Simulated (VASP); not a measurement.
# CsCaBO3 (P2_13) in VASP: relaxation of cell and atoms with PBEsol

Aim: the relaxation of cell and atoms of CsCaBO3 with PBEsol.

Everything below comes from runs of VASP 6.6.1. Logs are shortened: lines on timing, memory, paths and dates and some standing lists are left out, and cuts for length are marked.

## 1. The cell of the first run

Symmetry: P2_13, No. 198, cubic system. The conventional cell has a = 7.572 Å, b = 7.572 Å, c = 7.572 Å, α = 90.00°, β = 90.00°, γ = 90.00°. Cs (site symmetry 3) has 9 O at 3.15 to 3.70 Å and 4 B at 3.46 to 3.90 Å and 7 Ca at 3.71 to 4.15 Å within 4.2 Å. Ca (site symmetry 3) has 6 O at 2.34 to 2.35 Å and 3 B at 2.70 Å within 3.1 Å. B (site symmetry 3) has 3 O at 1.39 Å within 1.9 Å. O (site symmetry 1) has 1 B at 1.39 Å within 1.9 Å.

## 2. Relaxation of cell and atoms, PBEsol

INCAR reads:

```
PREC = Accurate
ENCUT = 600
EDIFF = 1E-6
ISMEAR = -1
SIGMA = 0.02
LREAL = Auto
LASPH = T
NELM = 100
ALGO = Normal
ISIF = 3
LWAVE = F
LCHARG = F
GGA = PS
IBRION = 2
NSW = 80
EDIFFG = -0.01
KPAR = 4
```

KPOINTS reads:

```
Automatic mesh
0
Gamma
  4 4 4
```

POSCAR reads:

```
CsCaBO3
1.0
    7.5720000000      0.0000000000      0.0000000000
    0.0000000000      7.5720000000      0.0000000000
    0.0000000000      0.0000000000      7.5720000000
Cs Ca B O
4 4 4 12
Direct
    0.6399300000      0.3600700000      0.8600700000
    0.8600700000      0.6399300000      0.3600700000
    0.1399300000      0.1399300000      0.1399300000
    0.3600700000      0.8600700000      0.6399300000
    0.8568200000      0.8568200000      0.8568200000
    0.6431800000      0.1431800000      0.3568200000
    0.3568200000      0.6431800000      0.1431800000
    0.1431800000      0.3568200000      0.6431800000
    0.0960000000      0.5960000000      0.9040000000
    0.4040000000      0.4040000000      0.4040000000
    0.5960000000      0.9040000000      0.0960000000
    0.9040000000      0.0960000000      0.5960000000
    0.0869000000      0.7337000000      0.0242000000
    0.4131000000      0.2663000000      0.5242000000
    0.5869000000      0.7663000000      0.9758000000
    0.9131000000      0.2337000000      0.4758000000
    0.0242000000      0.0869000000      0.7337000000
    0.5242000000      0.4131000000      0.2663000000
    0.9758000000      0.5869000000      0.7663000000
    0.4758000000      0.9131000000      0.2337000000
    0.7337000000      0.0242000000      0.0869000000
    0.2663000000      0.5242000000      0.4131000000
    0.7663000000      0.9758000000      0.5869000000
    0.2337000000      0.4758000000      0.9131000000
```

Potentials or basis: VASP PAW PBE potentials, release 64 (Cs_sv, Ca_sv, B, O).

On the command line:

```bash
> cat potpaw_PBE.64/Cs_sv/POTCAR potpaw_PBE.64/Ca_sv/POTCAR potpaw_PBE.64/B/POTCAR potpaw_PBE.64/O/POTCAR > POTCAR
> mpirun -np 4 vasp_std > vasp.out
```

OUTCAR:

```text
PREC = Accurate
   ENCUT = 600
   EDIFF = 1E-6
   ISMEAR = -1
   LREAL = Auto
   LASPH = T
   NELM = 100
   ISIF = 3
   GGA = PS
   IBRION = 2
   NSW = 80
   EDIFFG = -0.01

 ion  position               nearest neighbor table
   1  0.640  0.360  0.860-
   2  0.860  0.640  0.360-
   3  0.140  0.140  0.140-
   4  0.360  0.860  0.640-
   5  0.857  0.857  0.857-  15 2.34  19 2.34  23 2.34  13 2.35  21 2.35  17 2.35
   6  0.643  0.143  0.357-  16 2.34  18 2.34  21 2.34  20 2.35  14 2.35  23 2.35
   7  0.357  0.643  0.143-  13 2.34  20 2.34  22 2.34  15 2.35  18 2.35  24 2.35
   8  0.143  0.357  0.643-  14 2.34  17 2.34  24 2.34  19 2.35  22 2.35  16 2.35
   9  0.096  0.596  0.904-  19 1.39  13 1.39  24 1.39
  10  0.404  0.404  0.404-  18 1.39  14 1.39  22 1.39
  11  0.596  0.904  0.096-  20 1.39  15 1.39  21 1.39
  12  0.904  0.096  0.596-  17 1.39  16 1.39  23 1.39
  13  0.087  0.734  0.024-   9 1.39   7 2.34   5 2.35
  14  0.413  0.266  0.524-  10 1.39   8 2.34   6 2.35
[... 8 lines left out ...]
  23  0.766  0.976  0.587-  12 1.39   5 2.34   6 2.35
  24  0.234  0.476  0.913-   9 1.39   8 2.34   7 2.35

  LATTYP: Found a simple cubic cell.
 ALAT       =     7.5720000000

  Lattice vectors:

 A1 = (   7.5720000000,   0.0000000000,   0.0000000000)
 A2 = (   0.0000000000,   7.5720000000,   0.0000000000)
 A3 = (   0.0000000000,   0.0000000000,   7.5720000000)

Analysis of symmetry for initial positions (statically):
=====================================================================
 Subroutine PRICEL returns:
 Original cell was already a primitive cell.

 Routine SETGRP: Setting up the symmetry group for a
 simple cubic supercell.

 Subroutine GETGRP returns: Found 12 space group operations
 (whereof  3 operations were pure point group operations)
 out of a pool of 48 trial point group operations.

The static configuration has the point symmetry C_3 .
 The point group associated with its full space group is T   .

Analysis of symmetry for dynamics (positions and initial velocities):
=====================================================================
 Subroutine PRICEL returns:
 Original cell was already a primitive cell.

 Routine SETGRP: Setting up the symmetry group for a
 simple cubic supercell.

 Subroutine GETGRP returns: Found 12 space group operations
 (whereof  3 operations were pure point group operations)
 out of a pool of 48 trial point group operations.

The dynamic configuration has the point symmetry C_3 .
 The point group associated with its full space group is T   .

 Subroutine INISYM returns: Found 12 space group operations
 (whereof  3 operations are pure point group operations),
 and found     1 'primitive' translations

----------------------------------------------------------------------------------------

                                     Primitive cell

  volume of cell :     434.1420

  direct lattice vectors                    reciprocal lattice vectors
     7.572000000  0.000000000  0.000000000     0.132065504  0.000000000  0.000000000
     0.000000000  7.572000000  0.000000000     0.000000000  0.132065504  0.000000000
     0.000000000  0.000000000  7.572000000     0.000000000  0.000000000  0.132065504

  length of vectors
     7.572000000  7.572000000  7.572000000     0.132065504  0.132065504  0.132065504

  position of ions in fractional coordinates (direct lattice)
     0.639930000  0.360070000  0.860070000
     0.860070000  0.639930000  0.360070000
     0.139930000  0.139930000  0.139930000
     0.360070000  0.860070000  0.639930000
     0.856820000  0.856820000  0.856820000
     0.643180000  0.143180000  0.356820000
[... 16 lines left out ...]
     0.766300000  0.975800000  0.586900000
     0.233700000  0.475800000  0.913100000

  ion indices of the primitive-cell ions
   primitive index   ion index
                 1           1
                 2           2
                 3           3
                 4           4
                 5           5
                 6           6
[... 16 lines left out ...]
                23          23
                24          24

----------------------------------------------------------------------------------------

 KPOINTS: Automatic mesh

Automatic generation of k-mesh.
 Grid dimensions read from file:
 generate k-points for:    4    4    4

 Generating k-lattice:

  Cartesian coordinates                     Fractional coordinates (reciprocal lattice)
     0.033016376  0.000000000  0.000000000     0.250000000  0.000000000  0.000000000
     0.000000000  0.033016376  0.000000000     0.000000000  0.250000000  0.000000000
     0.000000000  0.000000000  0.033016376     0.000000000  0.000000000  0.250000000

  Length of vectors
     0.033016376  0.033016376  0.033016376

  Shift w.r.t. Gamma in fractional coordinates (k-lattice)
     0.000000000  0.000000000  0.000000000

 Subroutine IBZKPT returns following result:
 ===========================================

 Found     11 irreducible k-points:

 Following reciprocal coordinates:
            Coordinates               Weight
  0.000000  0.000000  0.000000      1.000000
  0.250000  0.000000  0.000000      6.000000
  0.500000  0.000000  0.000000      3.000000
  0.250000  0.250000  0.000000     12.000000
  0.500000  0.250000  0.000000      6.000000
 -0.250000  0.500000  0.000000      6.000000
  0.500000  0.500000  0.000000      3.000000
  0.250000  0.250000  0.250000      8.000000
  0.500000  0.250000  0.250000     12.000000
  0.500000  0.500000  0.250000      6.000000
  0.500000  0.500000  0.500000      1.000000
   k-points           NKPTS =     11   k-points in BZ     NKDIM =     11   number of bands    NBANDS=     96
   number of dos      NEDOS =    301   number of ions     NIONS =     24
   total plane-waves  NPLWV = 216000
   dimension x,y,z NGX =    60 NGY =   60 NGZ =   60
   dimension x,y,z NGXF=   120 NGYF=  120 NGZF=  120
   ions per type =               4   4   4  12
   NGX,Y,Z   is equivalent  to a cutoff of  13.17, 13.17, 13.17 a.u.
   NGXF,Y,Z  is equivalent  to a cutoff of  26.35, 26.35, 26.35 a.u.
 SYSTEM =  unknown system
   PREC   = accura    normal or accurate (medium, high low for compatibility)
   ISTART =      0    job   : 0-new  1-cont  2-samecut
   ICHARG =      2    charge: 1-file 2-atom 10-const
   ISPIN  =      1    spin polarized calculation?
   LNONCOLLINEAR =      F non collinear calculations
   LSORBIT =      F    spin-orbit coupling
   LASPH  =      T    aspherical Exc in radial PAW
   ENCUT  =  600.0 eV  44.10 Ry    6.64 a.u.  15.12 15.12 15.12*2*pi/ulx,y,z
   NELM   =    100;   NELMIN=  2; NELMDL= -5     # of ELM steps
   EDIFF  = 0.1E-05   stopping-criterion for ELM
   LREAL  =      T    real-space projection
   EDIFFG = -.1E-01   stopping-criterion for IOM
   NSW    =     80    number of steps for IOM
   IBRION =      2    ionic relax: 0-MD 1-quasi-New 2-CG
   NFREE  =      1    steps in history (QN), initial steepest desc. (CG)
   ISIF   =      3    stress and relaxation
   ISYM   =      2    0-nonsym 1-usesym 2-fastsym
   POTIM  = 0.5000    time-step for ionic-motion
   TEBEG  =    0.0;   TEEND  =   0.0 temperature during run
   PSTRESS=    0.0 pullay stress
   NELECT =     160.0000    total number of electrons
   NUPDOWN=      -1.0000    fix difference up-down
   EMIN   =  10.00;   EMAX   =-10.00  energy-range for DOS
   EFERMI =   0.00;   METHOD = LEGACY
   ISMEAR =    -1;   SIGMA  =   0.02  broadening in eV -4-tet -1-fermi 0-gaus
   EFERMI_NEDOS =   21; number of points for ismear=-14 and -15
   IALGO  =     38    algorithm
   IMIX   =      4    mixing-type and parameters
     AMIX     =   0.40;   BMIX     =  1.00
     AMIX_MAG =   1.60;   BMIX_MAG =  1.00
  volume/ion in A,a.u.               =      18.09       122.07
  Fermi-wavevector in a.u.,A,eV,Ry     =   1.173737  2.218042 18.744190  1.377659
  Thomas-Fermi vector in A             =   2.310146
   LORBIT       =      0    0 simple, 1 ext, 2 COOP (PROOUT), +10 PAW based schemes
   GGA     = PS    functional components
   LHFCALC =     F    Hartree Fock is set to
   AEXX    =    0.0000 exact exchange contribution
   IVDW    =     0    specifies the selected vdW correction
   LEPSILON=     F    determine dielectric tensor
   LRPA    =     F    only Hartree local field effects (RPA)
 conjugate gradient relaxation of ions
 non-spin polarized calculation
  energy-cutoff  :      600.00
  volume of cell :      434.14
 maximum number of plane-waves:     14540
   NGX = 31   NGY = 31   NGZ = 31

--------------------------------------- Ionic step        1  -------------------------------------------

 number of electron     160.0000002 magnetization

 Free energy of the ion-electron system (eV)
  ---------------------------------------------------
  ext. energy  EPLUGINS =         0.00000000
  ---------------------------------------------------
  free energy    TOTEN  =      -165.67131905 eV

  energy without entropy =     -165.67131905  energy(sigma->0) =     -165.67131905

------------------------ aborting loop because EDIFF is reached ----------------------------------------

  FORCE on cell =-STRESS in cart. coord.  units (eV):
  Direction    XX          YY          ZZ          XY          YZ          ZX
  --------------------------------------------------------------------------------------
  -------------------------------------------------------------------------------------
  Total       -0.1310391     -0.1310391     -0.1310391     -0.0000000      0.0000000     -0.0000000
  in kB       -0.4835925     -0.4835925     -0.4835925     -0.0000000      0.0000000     -0.0000000
  external PRESSURE =      -0.4835925 kB  Pullay stress =       0.0000000 kB
[... 155 lines left out ...]
  FREE ENERGIE OF THE ION-ELECTRON SYSTEM (eV)
  ---------------------------------------------------
  free  energy   TOTEN  =      -165.7009752270 eV

  energy  without entropy=     -165.7009752270  energy(sigma->0) =     -165.70097523

[... ionic steps 4 to 30 ...]

--------------------------------------- Ionic step       31  -------------------------------------------

 number of electron     160.0000003 magnetization

------------------------ aborting loop because EDIFF is reached ----------------------------------------

  FORCE on cell =-STRESS in cart. coord.  units (eV):
  Direction    XX          YY          ZZ          XY          YZ          ZX
  --------------------------------------------------------------------------------------
  -------------------------------------------------------------------------------------
  Total        0.1281886      0.1281886      0.1281886     -0.0000000      0.0000000     -0.0000000
  in kB        0.4818594      0.4818594      0.4818594     -0.0000000      0.0000000     -0.0000000
  external PRESSURE =       0.4818594 kB  Pullay stress =       0.0000000 kB
[... 101 lines left out ...]
  energy  without entropy=     -165.7246951475  energy(sigma->0) =     -165.72469515

--------------------------------------- Ionic step       33  -------------------------------------------

 number of electron     160.0000003 magnetization

 Free energy of the ion-electron system (eV)
  ---------------------------------------------------
  ext. energy  EPLUGINS =         0.00000000
  ---------------------------------------------------
  free energy    TOTEN  =      -165.72481603 eV

  energy without entropy =     -165.72481603  energy(sigma->0) =     -165.72481603

 E-fermi :   0.8741     XC(G=0):  -9.0737

 val. band max:        0.4104454883   @ k =   0.0000   0.0000   0.0000
 cond. band min:       4.4424917252   @ k =   0.0000   0.0000   0.0000
 fundamental gap:      4.0320462369
 Fermi energy:         0.8741169518

 k-point     1 :       0.0000    0.0000    0.0000
  band No.  band energies     occupation
      1     -36.5553      2.00000
      2     -36.5507      2.00000
      3     -36.5507      2.00000
      4     -36.5507      2.00000
      5     -19.3654      2.00000
      6     -19.2970      2.00000
[... 1034 lines left out ...]
     91       6.8828      0.00000
     92       6.8828      0.00000
 [bands above 92 left out]

------------------------ aborting loop because EDIFF is reached ----------------------------------------

  FORCE on cell =-STRESS in cart. coord.  units (eV):
  Direction    XX          YY          ZZ          XY          YZ          ZX
  --------------------------------------------------------------------------------------
  -------------------------------------------------------------------------------------
  Total       -0.0603734     -0.0603734     -0.0603734      0.0000000     -0.0000000      0.0000000
  in kB       -0.2267500     -0.2267500     -0.2267500      0.0000000     -0.0000000      0.0000000
  external PRESSURE =      -0.2267500 kB  Pullay stress =       0.0000000 kB
[... 39 lines left out ...]
  FREE ENERGIE OF THE ION-ELECTRON SYSTEM (eV)
  ---------------------------------------------------
  free  energy   TOTEN  =      -165.7248160291 eV

  energy  without entropy=     -165.7248160291  energy(sigma->0) =     -165.72481603

 reached required accuracy - stopping structural energy minimisation
```

It took 39 min on 4 MPI ranks of Intel Xeon Platinum 8559C (Emerald Rapids), shared host; peak memory 0.82 GiB.

What came out:

| Quantity | Value |
| --- | --- |
| Free energy | -165.7248 eV |
| Relaxed volume | 17.77 Å³/atom |
| Relaxed cell | a = 7.528 Å, b = 7.528 Å, c = 7.528 Å, α = 90.00°, β = 90.00°, γ = 90.00° |
| Space group after relaxing (to 0.1 Å) | P2_13 (No. 198) |
| Energy gained by relaxing | 2.2 meV/atom |
| Ionic steps | 33 |
| Pressure after relaxing | 0.0 GPa |
| Largest force after relaxing | 0.005 eV/Å |
| Band gap on the k mesh | 4.03 eV |

Forces in eV/Å, atoms in the order of the input:
```
Cs   0.000  0.000  0.000
Cs   0.000  0.000  0.000
Cs   0.000  0.000  0.000
Cs   0.000  0.000  0.000
Ca  -0.003 -0.003 -0.003
Ca   0.003  0.003 -0.003
Ca  -0.003  0.003  0.003
Ca   0.003 -0.003  0.003
B   -0.003 -0.003  0.003
B    0.003  0.003  0.003
B   -0.003  0.003 -0.003
B    0.003 -0.003 -0.003
O   -0.001 -0.003  0.004
O    0.001  0.003  0.004
O   -0.001  0.003 -0.004
O    0.001 -0.003 -0.004
O    0.004 -0.001 -0.003
O    0.004  0.001  0.003
O   -0.004 -0.001  0.003
O   -0.004  0.001 -0.003
O   -0.003  0.004 -0.001
O    0.003  0.004  0.001
O    0.003 -0.004 -0.001
O   -0.003 -0.004  0.001
```

Step by step:
| step | energy change (eV) | largest force (eV/Å) | pressure (GPa) | volume (Å³) |
| --- | --- | --- | --- | --- |
| 1 | 0.0000 | 0.4178 | -0.05 | 434.14 |
| 2 | -0.0068 | 0.4248 | -1.52 | 433.80 |
| 3 | -0.0297 | 0.1174 | -0.83 | 433.96 |
| 4 | -0.0469 | 0.0984 | -0.15 | 428.56 |
| 5 | -0.0469 | 0.1132 | -0.09 | 428.20 |
| 6 | -0.0488 | 0.0373 | 0.00 | 427.04 |
| 7 | -0.0489 | 0.0164 | 0.03 | 426.66 |
| 8 | -0.0489 | 0.0157 | 0.03 | 426.70 |
| 9 | -0.0489 | 0.0216 | 0.02 | 426.80 |
| 10 | -0.0489 | 0.0169 | 0.02 | 426.73 |
| 11 | -0.0491 | 0.0164 | 0.00 | 426.84 |
| 12 | -0.0496 | 0.0254 | -0.07 | 427.19 |
| 13 | -0.0499 | 0.0490 | -0.20 | 427.88 |
| 14 | -0.0499 | 0.0486 | -0.20 | 427.88 |
| 15 | -0.0500 | 0.0453 | -0.20 | 427.90 |
| 16 | -0.0502 | 0.0410 | -0.19 | 427.92 |
| 17 | -0.0504 | 0.0325 | -0.18 | 427.98 |
| 18 | -0.0508 | 0.0309 | -0.16 | 428.08 |
| 19 | -0.0506 | 0.0599 | -0.12 | 428.29 |
| 20 | -0.0508 | 0.0351 | -0.14 | 428.15 |
| 21 | -0.0511 | 0.0341 | -0.13 | 428.00 |
| 22 | -0.0518 | 0.0342 | -0.07 | 427.57 |
| 23 | -0.0525 | 0.0428 | 0.05 | 426.71 |
| 24 | -0.0528 | 0.0336 | -0.01 | 426.59 |
| 25 | -0.0529 | 0.0335 | -0.03 | 426.54 |
| 26 | -0.0530 | 0.0222 | -0.02 | 426.41 |
| 27 | -0.0531 | 0.0151 | 0.02 | 426.08 |
| 28 | -0.0531 | 0.0137 | 0.02 | 426.15 |
| 29 | -0.0532 | 0.0102 | 0.03 | 426.16 |
| 30 | -0.0532 | 0.0213 | 0.06 | 426.19 |
| 31 | -0.0533 | 0.0190 | 0.05 | 426.23 |
| 32 | -0.0534 | 0.0138 | 0.03 | 426.35 |
| 33 | -0.0535 | 0.0055 | -0.02 | 426.59 |

Final structure:
```
CELL_PARAMETERS angstrom
7.52783 0.00000 0.00000
0.00000 7.52783 0.00000
0.00000 0.00000 7.52783
ATOMIC_POSITIONS crystal
Cs 0.63923 0.36077 0.86077
Cs 0.86077 0.63923 0.36077
Cs 0.13923 0.13923 0.13923
Cs 0.36077 0.86077 0.63923
Ca 0.85601 0.85601 0.85601
Ca 0.64399 0.14399 0.35601
Ca 0.35601 0.64399 0.14399
Ca 0.14399 0.35601 0.64399
B 0.09484 0.59484 0.90516
B 0.40516 0.40516 0.40516
B 0.59484 0.90516 0.09484
B 0.90516 0.09484 0.59484
O 0.08390 0.73307 0.02782
O 0.41610 0.26693 0.52782
O 0.58390 0.76693 0.97218
O 0.91610 0.23307 0.47218
O 0.02782 0.08390 0.73307
O 0.52782 0.41610 0.26693
O 0.97218 0.58390 0.76693
O 0.47218 0.91610 0.23307
O 0.73307 0.02782 0.08390
O 0.26693 0.52782 0.41610
O 0.76693 0.97218 0.58390
O 0.23307 0.47218 0.91610
```

Caveat: the PAW data sets were made with another functional, which shifts forces and pressure a little; spin-orbit coupling is left out, which moves the levels of the heavy elements. A k mesh can miss the band edges.
